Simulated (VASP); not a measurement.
# GaN (P3m1) in VASP: further runs

The runs below take GaN through single point, with PBE.

Everything below comes from runs of VASP 6.6.1. Logs are shortened: lines on timing, memory, paths and dates and some standing lists are left out, and cuts for length are marked.

## (1) The cell of the first run

Symmetry: P3m1, No. 156, trigonal system. Conventional cell: a = 3.218 Å, b = 3.218 Å, c = 5.243 Å, α = 90.00°, β = 90.00°, γ = 120.00°. Ga (site symmetry 3m) has 4 N at 1.91 to 2.16 Å within 2.5 Å. Within 2.4 Å of Ga (site symmetry 3m) lie 4 N at 1.79 to 2.05 Å. Within 2.7 Å of N (site symmetry 3m) lie 4 Ga at 2.05 to 2.16 Å. N (site symmetry 3m) has 4 Ga at 1.79 to 1.91 Å within 2.4 Å.

## (2) Single point, PBE (mode 6 (319.1 1/cm) frozen in, largest displacement -0.200 Å)

The input, INCAR:

```
SYSTEM = GaN
PREC = Accurate ; ENCUT = 520
EDIFF = 1E-7 ; ISMEAR = 0
SIGMA = 0.05 ; LREAL = .FALSE.
LASPH = .TRUE. ; NELM = 100
ALGO = Normal ; ISIF = 2
LWAVE = .FALSE. ; LCHARG = .TRUE.
GGA = PE ; LELF = .TRUE.
LVHAR = .TRUE. ; NBANDS = 26
```

The input, KPOINTS:

```
regular mesh
0
G
  12 12 6
  0 0 0
```

The input, POSCAR:

```
GaN
1.0
    3.2184289119      0.0000000000      0.0000000000
   -1.6092144560      2.7872411979      0.0000000000
    0.0000000000      0.0000000000      5.2430304311
Ga N
2 2
Direct
    0.3333333333      0.6666666667      0.9609858085
    0.6666666667      0.3333333333      0.5372775649
    0.3333333333      0.6666666667      0.3724408627
    0.6666666667      0.3333333333      0.8792957639
```

Potentials or basis: VASP PAW PBE potentials, release 64 (Ga_d, N).

Launch:

```sh
$ cat potpaw_PBE.64/Ga_d/POTCAR potpaw_PBE.64/N/POTCAR > POTCAR
$ mpirun -np 1 vasp_std > vasp.out
```

OUTCAR:

```text
SYSTEM = GaN
   PREC = Accurate
   ENCUT = 520
   EDIFF = 1E-7
   ISMEAR = 0
   LREAL = .FALSE.
   LASPH = .TRUE.
   NELM = 100
   ISIF = 2
   GGA = PE

 ion  position               nearest neighbor table
   1  0.333  0.667  0.961-   4 1.91   4 1.91   4 1.91   3 2.16   2 2.90   2 2.90   2 2.90
   2  0.667  0.333  0.537-   4 1.79   3 2.05   3 2.05   3 2.05   1 2.90   1 2.90   1 2.90
   3  0.333  0.667  0.372-   2 2.05   2 2.05   2 2.05   1 2.16
   4  0.667  0.333  0.879-   2 1.79   1 1.91   1 1.91   1 1.91

  LATTYP: Found a hexagonal cell.
 ALAT       =     3.2184289119
 C/A-ratio  =     1.6290651665

  Lattice vectors:

 A1 = (   3.2184289119,   0.0000000000,   0.0000000000)
 A2 = (  -1.6092144560,   2.7872411979,   0.0000000000)
 A3 = (   0.0000000000,   0.0000000000,   5.2430304311)

Analysis of symmetry for initial positions (statically):
=====================================================================
 Subroutine PRICEL returns:
 Original cell was already a primitive cell.

 Routine SETGRP: Setting up the symmetry group for a
 hexagonal supercell.

 Subroutine GETGRP returns: Found  6 space group operations
 (whereof  6 operations were pure point group operations)
 out of a pool of 24 trial point group operations.

The static configuration has the point symmetry C_3v.

Analysis of symmetry for dynamics (positions and initial velocities):
=====================================================================
 Subroutine PRICEL returns:
 Original cell was already a primitive cell.

 Routine SETGRP: Setting up the symmetry group for a
 hexagonal supercell.

 Subroutine GETGRP returns: Found  6 space group operations
 (whereof  6 operations were pure point group operations)
 out of a pool of 24 trial point group operations.

The dynamic configuration has the point symmetry C_3v.

 Subroutine INISYM returns: Found  6 space group operations
 (whereof  6 operations are pure point group operations),
 and found     1 'primitive' translations

----------------------------------------------------------------------------------------

                                     Primitive cell

  volume of cell :      47.0328

  direct lattice vectors                    reciprocal lattice vectors
     3.218428912  0.000000000  0.000000000     0.310710607  0.179388852  0.000000000
    -1.609214456  2.787241198  0.000000000     0.000000000  0.358777705  0.000000000
     0.000000000  0.000000000  5.243030431     0.000000000  0.000000000  0.190729391

  length of vectors
     3.218428912  3.218428912  5.243030431     0.358777705  0.358777705  0.190729391

  position of ions in fractional coordinates (direct lattice)
     0.333333333  0.666666667  0.960985808
     0.666666667  0.333333333  0.537277565
     0.333333333  0.666666667  0.372440863
     0.666666667  0.333333333  0.879295764

  ion indices of the primitive-cell ions
   primitive index   ion index
                 1           1
                 2           2
                 3           3
                 4           4

----------------------------------------------------------------------------------------

 KPOINTS: regular mesh

Automatic generation of k-mesh.
 Grid dimensions read from file:
 generate k-points for:   12   12    6

 Generating k-lattice:

  Cartesian coordinates                     Fractional coordinates (reciprocal lattice)
     0.025892551  0.014949071  0.000000000     0.083333333  0.000000000  0.000000000
     0.000000000  0.029898142  0.000000000     0.000000000  0.083333333  0.000000000
     0.000000000  0.000000000  0.031788232     0.000000000  0.000000000  0.166666667

  Length of vectors
     0.029898142  0.029898142  0.031788232

  Shift w.r.t. Gamma in fractional coordinates (k-lattice)
     0.000000000  0.000000000  0.000000000

 Subroutine IBZKPT returns following result:
 ===========================================

 Found    100 irreducible k-points:

 Following reciprocal coordinates:
            Coordinates               Weight
  0.000000  0.000000  0.000000      1.000000
  0.083333  0.000000  0.000000      6.000000
  0.166667  0.000000  0.000000      6.000000
  0.250000  0.000000  0.000000      6.000000
  0.333333  0.000000  0.000000      6.000000
  0.416667  0.000000  0.000000      6.000000
[... 16 lines left out ...]
  0.166667  0.000000  0.166667      6.000000
  0.000000  0.166667  0.166667      6.000000
 [... further k-points ...]
   k-points           NKPTS =    100   k-points in BZ     NKDIM =    100   number of bands    NBANDS=     26
   number of dos      NEDOS =    301   number of ions     NIONS =      4
   total plane-waves  NPLWV =  23040
   dimension x,y,z NGX =    24 NGY =   24 NGZ =   40
   dimension x,y,z NGXF=    48 NGYF=   48 NGZF=   80
   ions per type =               2   2
   NGX,Y,Z   is equivalent  to a cutoff of  12.40, 12.40, 12.68 a.u.
   NGXF,Y,Z  is equivalent  to a cutoff of  24.79, 24.79, 25.37 a.u.
 SYSTEM =  GaN
   PREC   = accura    normal or accurate (medium, high low for compatibility)
   ISTART =      0    job   : 0-new  1-cont  2-samecut
   ICHARG =      2    charge: 1-file 2-atom 10-const
   ISPIN  =      1    spin polarized calculation?
   LNONCOLLINEAR =      F non collinear calculations
   LSORBIT =      F    spin-orbit coupling
   LASPH  =      T    aspherical Exc in radial PAW
   ENCUT  =  520.0 eV  38.22 Ry    6.18 a.u.   5.98  5.98  9.75*2*pi/ulx,y,z
   NELM   =    100;   NELMIN=  2; NELMDL= -5     # of ELM steps
   EDIFF  = 0.1E-06   stopping-criterion for ELM
   LREAL  =      F    real-space projection
   EDIFFG = 0.1E-05   stopping-criterion for IOM
   NSW    =      0    number of steps for IOM
   IBRION =     -1    ionic relax: 0-MD 1-quasi-New 2-CG
   NFREE  =      0    steps in history (QN), initial steepest desc. (CG)
   ISIF   =      2    stress and relaxation
   ISYM   =      2    0-nonsym 1-usesym 2-fastsym
   POTIM  = 0.5000    time-step for ionic-motion
   TEBEG  =    0.0;   TEEND  =   0.0 temperature during run
   PSTRESS=    0.0 pullay stress
   NELECT =      36.0000    total number of electrons
   NUPDOWN=      -1.0000    fix difference up-down
   EMIN   =  10.00;   EMAX   =-10.00  energy-range for DOS
   EFERMI =   0.00;   METHOD = LEGACY
   ISMEAR =     0;   SIGMA  =   0.05  broadening in eV -4-tet -1-fermi 0-gaus
   EFERMI_NEDOS =   21; number of points for ismear=-14 and -15
   IALGO  =     38    algorithm
   IMIX   =      4    mixing-type and parameters
     AMIX     =   0.40;   BMIX     =  1.00
     AMIX_MAG =   1.60;   BMIX_MAG =  1.00
  volume/ion in A,a.u.               =      11.76        79.35
  Fermi-wavevector in a.u.,A,eV,Ry     =   1.497529  2.829920 30.512351  2.242595
  Thomas-Fermi vector in A             =   2.609406
   LORBIT       =      0    0 simple, 1 ext, 2 COOP (PROOUT), +10 PAW based schemes
   GGA     = PE    functional components
   LHFCALC =     F    Hartree Fock is set to
   AEXX    =    0.0000 exact exchange contribution
   IVDW    =     0    specifies the selected vdW correction
   LEPSILON=     F    determine dielectric tensor
   LRPA    =     F    only Hartree local field effects (RPA)
 non-spin polarized calculation
 Gauss-broadening in eV      SIGMA  =   0.05
  energy-cutoff  :      520.00
  volume of cell :       47.03
 maximum number of plane-waves:      1290
   NGX = 11   NGY = 11   NGZ = 19

 number of electron      35.9999959 magnetization

 Free energy of the ion-electron system (eV)
  ---------------------------------------------------
  ext. energy  EPLUGINS =         0.00000000
  ---------------------------------------------------
  free energy    TOTEN  =       -23.27468656 eV

  energy without entropy =      -23.27468656  energy(sigma->0) =      -23.27468656

 E-fermi :   6.0223     XC(G=0): -11.5081

 val. band max:        5.8258594806   @ k =   0.0000   0.0000   0.0000
 cond. band min:       6.2776872902   @ k =   0.0000   0.0000   0.0000
 fundamental gap:      0.4518278096
 Fermi energy:         6.0222944608

 k-point     1 :       0.0000    0.0000    0.0000
  band No.  band energies     occupation
      1     -11.9930      2.00000
      2      -9.3631      2.00000
      3      -9.2178      2.00000
      4      -9.2178      2.00000
      5      -8.8863      2.00000
      6      -8.8863      2.00000
[... 18 lines left out ...]
     25      16.3857      0.00000
     26      16.3857      0.00000

 k-point     2 :       0.0833    0.0000    0.0000
  band No.  band energies     occupation
      1     -11.9417      2.00000
      2      -9.3470      2.00000
      3      -9.2031      2.00000
      4      -9.1953      2.00000
      5      -8.8946      2.00000
      6      -8.8868      2.00000
[... 18 lines left out ...]
     25      16.3121      0.00000
     26      16.4070      0.00000

 k-point     3 :       0.1667    0.0000    0.0000
  band No.  band energies     occupation
      1     -11.8035      2.00000
      2      -9.3129      2.00000
      3      -9.1632      2.00000
      4      -9.1167      2.00000
      5      -8.9102      2.00000
      6      -8.8871      2.00000
[... 18 lines left out ...]
     25      16.4548      0.00000
     26      16.6425      0.00000

 k-point     4 :       0.2500    0.0000    0.0000
  band No.  band energies     occupation
      1     -11.6232      2.00000
      2      -9.2780      2.00000
      3      -9.1112      2.00000
      4      -9.0160      2.00000
      5      -8.8835      2.00000
      6      -8.8781      2.00000
[... 18 lines left out ...]
     25      16.6656      0.00000
     26      16.8362      0.00000
[... 496 lines left out ...]
      1     -11.9215      2.00000
      2      -9.2970      2.00000
      3      -9.2034      2.00000
      4      -9.1916      2.00000
      5      -8.8948      2.00000
      6      -8.8870      2.00000
[... 18 lines left out ...]
     25      15.9088      0.00000
     26      16.3824      0.00000

 k-point    23 :       0.1667    0.0000    0.1667
  band No.  band energies     occupation
      1     -11.7862      2.00000
      2      -9.2786      2.00000
      3      -9.1630      2.00000
      4      -9.0996      2.00000
      5      -8.9133      2.00000
      6      -8.8874      2.00000
[... 18 lines left out ...]
     25      16.1314      0.00000
     26      16.1798      0.00000

 k-point    24 :       0.0000    0.1667    0.1667
  band No.  band energies     occupation
      1     -11.7861      2.00000
      2      -9.2728      2.00000
      3      -9.1635      2.00000
      4      -9.1121      2.00000
      5      -8.9069      2.00000
      6      -8.8869      2.00000
[... 18 lines left out ...]
     25      15.9797      0.00000
     26      16.6023      0.00000

 [... further k-points ...]

------------------------ aborting loop because EDIFF is reached ----------------------------------------

  FORCE on cell =-STRESS in cart. coord.  units (eV):
  Direction    XX          YY          ZZ          XY          YZ          ZX
  --------------------------------------------------------------------------------------
  -------------------------------------------------------------------------------------
  Total        1.0798654      1.0798654      2.4003858     -0.0000000      0.0000000      0.0000000
  in kB       36.7857285     36.7857285     81.7693929     -0.0000000      0.0000000      0.0000000
  external PRESSURE =      51.7802833 kB  Pullay stress =       0.0000000 kB

 VOLUME and BASIS-vectors are now :
 -----------------------------------------------------------------------------
  energy-cutoff  :      520.00
  volume of cell :       47.03
      direct lattice vectors                 reciprocal lattice vectors
     3.218428912  0.000000000  0.000000000     0.310710607  0.179388852  0.000000000
    -1.609214456  2.787241198  0.000000000     0.000000000  0.358777705  0.000000000
     0.000000000  0.000000000  5.243030431     0.000000000  0.000000000  0.190729391

 POSITION                                       TOTAL-FORCE (eV/Angst)
 -----------------------------------------------------------------------------------
     -0.00000      1.85816      5.03848        -0.000000     -0.000000      4.055247
      1.60921      0.92908      2.81696        -0.000000      0.000000     -6.581893
     -0.00000      1.85816      1.95272        -0.000000     -0.000000      1.046507
      1.60921      0.92908      4.61017         0.000000     -0.000000      1.480139
 -----------------------------------------------------------------------------------
    total drift:                               -0.000003      0.000001     -0.000856

  FREE ENERGIE OF THE ION-ELECTRON SYSTEM (eV)
  ---------------------------------------------------
  free  energy   TOTEN  =       -23.2746865616 eV

  energy  without entropy=      -23.2746865616  energy(sigma->0) =      -23.27468656
```

Run time: 3 min. Hardware: 1 thread of AMD EPYC 7R13, shared host; peak memory 0.2 GiB.

Results:

```
Free energy            : -23.2747 eV
Pressure               : 5.2 GPa
Largest force          : 6.582 eV/Å
Band gap on the k mesh : 0.45 eV, direct
```

Forces on the atoms (eV/Å):
```
Ga   0.000  0.000  4.055
Ga   0.000  0.000 -6.582
N    0.000  0.000  1.047
N    0.000  0.000  1.480
```

Stress tensor (GPa, compression positive):
```
3.68 0.00 0.00
0.00 3.68 0.00
0.00 0.00 8.18
```

Caveat: the cell differs from its parent crystal (mode 6 (319.1 1/cm) frozen in, largest displacement -0.200 Å); forces of over 1 eV/Å act on the atoms, so gaps and moduli don't describe the material at rest.

(Continued in part 2 of 3.)
